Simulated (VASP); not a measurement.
# MgS (Imm2) in VASP: a series of runs

The runs below take MgS through single point, with LDA.

Everything below comes from runs of VASP 6.6.1. Logs are shortened: lines on timing, memory, paths and dates and some standing lists are left out, and cuts for length are marked.

## 1. The cell of the first run

It takes space group Imm2 (No. 44, orthorhombic). The conventional cell has a = 3.942 Å, b = 3.969 Å, c = 5.574 Å, α = 90.00°, β = 90.00°, γ = 90.00°. Mg (site symmetry mm2) has 4 S at 2.42 Å within 3.2 Å. Within 3.2 Å of S (site symmetry mm2) lie 4 Mg at 2.42 Å.

## 2. Single point, LDA

Contents of INCAR:

```
SYSTEM = MgS
PREC     = Accurate       ! precision mode
ENCUT    = 600            ! plane-wave cutoff, eV
EDIFF    = 1E-6           ! SCF threshold, eV
ISMEAR   = 0              ! smearing method
SIGMA    = 0.02           ! smearing width, eV
LREAL    = .FALSE.        ! projectors in reciprocal space
LASPH    = .TRUE.         ! aspherical terms in the spheres
NELM     = 120            ! most SCF steps
ALGO     = Normal         ! electronic algorithm
ISIF     = 2              ! what is computed and relaxed
LWAVE    = .FALSE.        ! write WAVECAR
LCHARG   = .FALSE.        ! write CHGCAR
GGA      = CA             ! functional
NBANDS   = 16             ! bands
GGA_COMPAT= .FALSE.
```

Contents of KPOINTS:

```
Automatic mesh
0
G
  6 4 6
  0 0 0
```

Contents of POSCAR:

```
MgS
1.0
    3.9416706106      0.0000000000      0.0000000000
    0.0000000000      5.5743640360      0.0000000000
    0.0000000000      0.0000000000      3.9689371725
Mg S
2 2
Direct
    0.0000000000      0.0006962006      0.0000000000
    0.5000000000      0.5006962006      0.5000000000
    0.0000000000      0.2493037994      0.5000000000
    0.5000000000      0.7493037994      0.0000000000
```

Potentials or basis: VASP PAW LDA potentials, release 64 (Mg, S).

The run is started by

```sh
cat potpaw_LDA.64/Mg/POTCAR potpaw_LDA.64/S/POTCAR > POTCAR
mpirun -np 1 vasp_std > vasp.out
```

OUTCAR:

```text
SYSTEM = MgS
   PREC = Accurate
   ENCUT = 600
   EDIFF = 1E-6
   ISMEAR = 0
   LREAL = .FALSE.
   LASPH = .TRUE.
   NELM = 120
   ISIF = 2
   GGA = CA

 ion  position               nearest neighbor table
   1  0.000  0.001  0.000-   4 2.42   4 2.42   3 2.42   3 2.42
   2  0.500  0.501  0.500-   3 2.42   3 2.42   4 2.42   4 2.42
   3  0.000  0.249  0.500-   2 2.42   2 2.42   1 2.42   1 2.42
   4  0.500  0.749  0.000-   1 2.42   1 2.42   2 2.42   2 2.42

  LATTYP: Found a simple orthorhombic cell.
 ALAT       =     3.9416706106
 B/A-ratio  =     1.0069175141
 C/A-ratio  =     1.4142135624

  Lattice vectors:

 A1 = (  -3.9416706106,   0.0000000000,   0.0000000000)
 A2 = (   0.0000000000,   0.0000000000,   3.9689371725)
 A3 = (   0.0000000000,   5.5743640360,   0.0000000000)

Analysis of symmetry for initial positions (statically):
=====================================================================
 Subroutine PRICEL returns following result:

  LATTYP: Found a body centered orthorhombic cell.
 ALAT       =     3.9416706106
 B/A-ratio  =     1.0069175141
 C/A-ratio  =     1.4142135624

  Lattice vectors:

 A1 = (   1.9708353053,   2.7871820180,   1.9844685862)
 A2 = (  -1.9708353053,   2.7871820180,  -1.9844685862)
 A3 = (  -1.9708353053,  -2.7871820180,   1.9844685863)

   2 primitive cells build up your supercell.

 Routine SETGRP: Setting up the symmetry group for a
 simple orthorhombic supercell.

 Subroutine GETGRP returns: Found  4 space group operations
 (whereof  4 operations were pure point group operations)
 out of a pool of  8 trial point group operations.

The static configuration has the point symmetry C_2v.

Analysis of symmetry for dynamics (positions and initial velocities):
=====================================================================
 Subroutine PRICEL returns following result:

  LATTYP: Found a body centered orthorhombic cell.
 ALAT       =     3.9416706106
 B/A-ratio  =     1.0069175141
 C/A-ratio  =     1.4142135624

  Lattice vectors:

 A1 = (   1.9708353053,   2.7871820180,   1.9844685862)
 A2 = (  -1.9708353053,   2.7871820180,  -1.9844685862)
 A3 = (  -1.9708353053,  -2.7871820180,   1.9844685863)

   2 primitive cells build up your supercell.

 Routine SETGRP: Setting up the symmetry group for a
 simple orthorhombic supercell.

 Subroutine GETGRP returns: Found  4 space group operations
 (whereof  4 operations were pure point group operations)
 out of a pool of  8 trial point group operations.

The dynamic configuration has the point symmetry C_2v.

 Subroutine INISYM returns: Found  4 space group operations
 (whereof  4 operations are pure point group operations),
 and found     2 'primitive' translations

----------------------------------------------------------------------------------------

                                     Primitive cell

  volume of cell :      43.6034

  direct lattice vectors                    reciprocal lattice vectors
     1.970835305  2.787182018  1.984468586     0.000000000  0.179392661  0.251956621
    -1.970835305  2.787182018 -1.984468586    -0.253699535  0.179392661  0.000000000
    -1.970835305 -2.787182018  1.984468586    -0.253699535  0.000000000  0.251956621

  length of vectors
     3.948504903  3.948504903  3.948504903     0.309295758  0.310717204  0.357555021

  position of ions in fractional coordinates (direct lattice)
     0.000696201  0.000696201  0.000000000
     0.749303799  0.249303799  0.500000000

  ion indices of the primitive-cell ions
   primitive index   ion index
                 1           1
                 2           3

----------------------------------------------------------------------------------------

 KPOINTS: Automatic mesh

Automatic generation of k-mesh.
 Grid dimensions read from file:
 generate k-points for:    6    4    6

 Generating k-lattice:

  Cartesian coordinates                     Fractional coordinates (reciprocal lattice)
     0.042283256  0.000000000  0.000000000     0.166666667  0.000000000  0.000000000
     0.000000000  0.044848165  0.000000000     0.000000000  0.250000000  0.000000000
     0.000000000  0.000000000  0.041992770     0.000000000  0.000000000  0.166666667

  Length of vectors
     0.042283256  0.044848165  0.041992770

  Shift w.r.t. Gamma in fractional coordinates (k-lattice)
     0.000000000  0.000000000  0.000000000

 Subroutine IBZKPT returns following result:
 ===========================================

 Found     48 irreducible k-points:

 Following reciprocal coordinates:
            Coordinates               Weight
  0.000000  0.000000  0.000000      1.000000
  0.166667  0.000000  0.000000      2.000000
  0.333333  0.000000  0.000000      2.000000
  0.500000  0.000000  0.000000      1.000000
  0.000000  0.250000  0.000000      2.000000
  0.166667  0.250000  0.000000      4.000000
[... 16 lines left out ...]
  0.333333  0.500000  0.166667      4.000000
  0.500000  0.500000  0.166667      2.000000
 [... further k-points ...]
   k-points           NKPTS =     48   k-points in BZ     NKDIM =     48   number of bands    NBANDS=     16
   number of dos      NEDOS =    301   number of ions     NIONS =      4
   total plane-waves  NPLWV =  49152
   dimension x,y,z NGX =    32 NGY =   48 NGZ =   32
   dimension x,y,z NGXF=    64 NGYF=   96 NGZF=   64
   ions per type =               2   2
   NGX,Y,Z   is equivalent  to a cutoff of  13.50, 14.32, 13.40 a.u.
   NGXF,Y,Z  is equivalent  to a cutoff of  26.99, 28.63, 26.81 a.u.
 SYSTEM =  MgS
   PREC   = accura    normal or accurate (medium, high low for compatibility)
   ISTART =      0    job   : 0-new  1-cont  2-samecut
   ICHARG =      2    charge: 1-file 2-atom 10-const
   ISPIN  =      1    spin polarized calculation?
   LNONCOLLINEAR =      F non collinear calculations
   LSORBIT =      F    spin-orbit coupling
   LASPH  =      T    aspherical Exc in radial PAW
   ENCUT  =  600.0 eV  44.10 Ry    6.64 a.u.   7.87 11.13  7.93*2*pi/ulx,y,z
   NELM   =    120;   NELMIN=  2; NELMDL= -5     # of ELM steps
   EDIFF  = 0.1E-05   stopping-criterion for ELM
   LREAL  =      F    real-space projection
   EDIFFG = 0.1E-04   stopping-criterion for IOM
   NSW    =      0    number of steps for IOM
   IBRION =     -1    ionic relax: 0-MD 1-quasi-New 2-CG
   NFREE  =      0    steps in history (QN), initial steepest desc. (CG)
   ISIF   =      2    stress and relaxation
   ISYM   =      2    0-nonsym 1-usesym 2-fastsym
   POTIM  = 0.5000    time-step for ionic-motion
   TEBEG  =    0.0;   TEEND  =   0.0 temperature during run
   PSTRESS=    0.0 pullay stress
   NELECT =      16.0000    total number of electrons
   NUPDOWN=      -1.0000    fix difference up-down
   EMIN   =  10.00;   EMAX   =-10.00  energy-range for DOS
   EFERMI =   0.00;   METHOD = LEGACY
   ISMEAR =     0;   SIGMA  =   0.02  broadening in eV -4-tet -1-fermi 0-gaus
   EFERMI_NEDOS =   21; number of points for ismear=-14 and -15
   IALGO  =     38    algorithm
   IMIX   =      4    mixing-type and parameters
     AMIX     =   0.40;   BMIX     =  1.00
     AMIX_MAG =   1.60;   BMIX_MAG =  1.00
  volume/ion in A,a.u.               =      21.80       147.12
  Fermi-wavevector in a.u.,A,eV,Ry     =   0.930247  1.757912 11.773926  0.865359
  Thomas-Fermi vector in A             =   2.056615
   LORBIT       =      0    0 simple, 1 ext, 2 COOP (PROOUT), +10 PAW based schemes
   GGA     = CA    functional components
   LHFCALC =     F    Hartree Fock is set to
   AEXX    =    0.0000 exact exchange contribution
   IVDW    =     0    specifies the selected vdW correction
   LEPSILON=     F    determine dielectric tensor
   LRPA    =     F    only Hartree local field effects (RPA)
 non-spin polarized calculation
 Gauss-broadening in eV      SIGMA  =   0.02
  energy-cutoff  :      600.00
  volume of cell :       87.21
 maximum number of plane-waves:      2936
 NGX is ok and might be reduce to    32

 number of electron      16.0000003 magnetization

 Free energy of the ion-electron system (eV)
  ---------------------------------------------------
  ext. energy  EPLUGINS =         0.00000000
  ---------------------------------------------------
  free energy    TOTEN  =       -18.78734672 eV

  energy without entropy =      -18.78734672  energy(sigma->0) =      -18.78734672

 E-fermi :   1.2906     XC(G=0):  -8.9137

 val. band max:        1.1694658745   @ k =   0.0000   0.0000   0.0000
 cond. band min:       4.5450669452   @ k =   0.0000   0.0000   0.0000
 fundamental gap:      3.3756010707
 Fermi energy:         1.2905897441

 k-point     1 :       0.0000    0.0000    0.0000
  band No.  band energies     occupation
      1     -10.2232      2.00000
      2      -9.2072      2.00000
      3      -1.8376      2.00000
      4       0.0019      2.00000
      5       0.0650      2.00000
      6       1.1265      2.00000
[... 8 lines left out ...]
     15      11.9449      0.00000
     16      12.0037      0.00000

 k-point     2 :       0.1667    0.0000    0.0000
  band No.  band energies     occupation
      1     -10.1082      2.00000
      2      -9.2064      2.00000
      3      -1.6669      2.00000
      4      -0.4795      2.00000
      5       0.1124      2.00000
      6       0.3835      2.00000
[... 8 lines left out ...]
     15      11.0081      0.00000
     16      11.5061      0.00000

 k-point     3 :       0.3333    0.0000    0.0000
  band No.  band energies     occupation
      1      -9.8118      2.00000
      2      -9.2630      2.00000
      3      -1.4005      2.00000
      4      -0.9909      2.00000
      5      -0.7762      2.00000
      6       0.4027      2.00000
[... 8 lines left out ...]
     15      10.1235      0.00000
     16      10.2916      0.00000

 k-point     4 :       0.5000    0.0000    0.0000
  band No.  band energies     occupation
      1      -9.4755      2.00000
      2      -9.4755      2.00000
      3      -1.4338      2.00000
      4      -1.4338      2.00000
      5      -0.3438      2.00000
      6      -0.3438      2.00000
[... 8 lines left out ...]
     15       9.7482      0.00000
     16       9.7482      0.00000

 k-point     5 :       0.0000    0.2500    0.0000
  band No.  band energies     occupation
      1     -10.0939      2.00000
      2      -9.3798      2.00000
      3      -1.5304      2.00000
      4       0.1395      2.00000
      5       0.2006      2.00000
      6       0.4255      2.00000
[... 8 lines left out ...]
     15      10.5024      0.00000
     16      11.1855      0.00000

 k-point     6 :       0.1667    0.2500    0.0000
  band No.  band energies     occupation
      1      -9.9898      2.00000
      2      -9.3543      2.00000
      3      -1.5559      2.00000
      4      -0.2798      2.00000
      5      -0.1423      2.00000
      6       0.2386      2.00000
[... 8 lines left out ...]
     15      10.0905      0.00000
     16      10.9944      0.00000
[... 267 lines left out ...]
 k-point    21 :       0.0000    0.5000    0.1667
  band No.  band energies     occupation
      1      -9.6893      2.00000
      2      -9.6893      2.00000
      3      -1.1114      2.00000
      4      -1.1114      2.00000
      5       0.5276      2.00000
      6       0.5276      2.00000
[... 8 lines left out ...]
     15      10.0217      0.00000
     16      10.0217      0.00000

 k-point    22 :       0.1667    0.5000    0.1667
  band No.  band energies     occupation
      1      -9.6200      2.00000
      2      -9.6200      2.00000
      3      -1.2072      2.00000
      4      -1.2072      2.00000
      5       0.0428      2.00000
      6       0.0428      2.00000
[... 8 lines left out ...]
     15      10.0647      0.00000
     16      10.0647      0.00000

 k-point    23 :       0.3333    0.5000    0.1667
  band No.  band energies     occupation
      1      -9.4725      2.00000
      2      -9.4725      2.00000
      3      -1.7112      2.00000
      4      -1.7112      2.00000
      5      -0.0043      2.00000
      6      -0.0043      2.00000
[... 8 lines left out ...]
     15       9.6374      0.00000
     16       9.6374      0.00000

 k-point    24 :       0.5000    0.5000    0.1667
  band No.  band energies     occupation
      1      -9.3935      2.00000
      2      -9.3935      2.00000
      3      -2.0218      2.00000
      4      -2.0218      2.00000
      5       0.2086      2.00000
      6       0.2086      2.00000
[... 8 lines left out ...]
     15      10.1303      0.00000
     16      10.1303      0.00000

 [... further k-points ...]

------------------------ aborting loop because EDIFF is reached ----------------------------------------

  FORCE on cell =-STRESS in cart. coord.  units (eV):
  Direction    XX          YY          ZZ          XY          YZ          ZX
  --------------------------------------------------------------------------------------
  -------------------------------------------------------------------------------------
  Total        0.0393710     -0.0386383     -0.1755936      0.0000000      0.0000000      0.0000000
  in kB        0.7233307     -0.7098689     -3.2260364      0.0000000      0.0000000      0.0000000
  external PRESSURE =      -1.0708582 kB  Pullay stress =       0.0000000 kB

 VOLUME and BASIS-vectors are now :
 -----------------------------------------------------------------------------
  energy-cutoff  :      600.00
  volume of cell :       87.21
      direct lattice vectors                 reciprocal lattice vectors
     3.941670611  0.000000000  0.000000000     0.253699535  0.000000000  0.000000000
     0.000000000  5.574364036  0.000000000     0.000000000  0.179392661  0.000000000
     0.000000000  0.000000000  3.968937172     0.000000000  0.000000000  0.251956621

 POSITION                                       TOTAL-FORCE (eV/Angst)
 -----------------------------------------------------------------------------------
      0.00000      0.00388      0.00000        -0.000000      0.000295     -0.000000
      1.97084      2.79106      1.98447        -0.000000      0.000295     -0.000000
      0.00000      1.38971      1.98447        -0.000000     -0.000295      0.000000
      1.97084      4.17689      0.00000         0.000000     -0.000295      0.000000
 -----------------------------------------------------------------------------------
    total drift:                                0.000000      0.000100      0.000000

  FREE ENERGIE OF THE ION-ELECTRON SYSTEM (eV)
  ---------------------------------------------------
  free  energy   TOTEN  =       -18.7873467195 eV

  energy  without entropy=      -18.7873467195  energy(sigma->0) =      -18.78734672
```

Wall time 33 s (1 thread of Intel Xeon 8481C, shared host); peak memory 0.23 GiB.

What came out:

| Item | Value |
| --- | --- |
| Free energy | -18.7873 eV |
| Pressure | -0.1 GPa |
| Band gap on the k mesh | 3.38 eV |

A k mesh can miss the band edges.

[end of part 1 of 2]
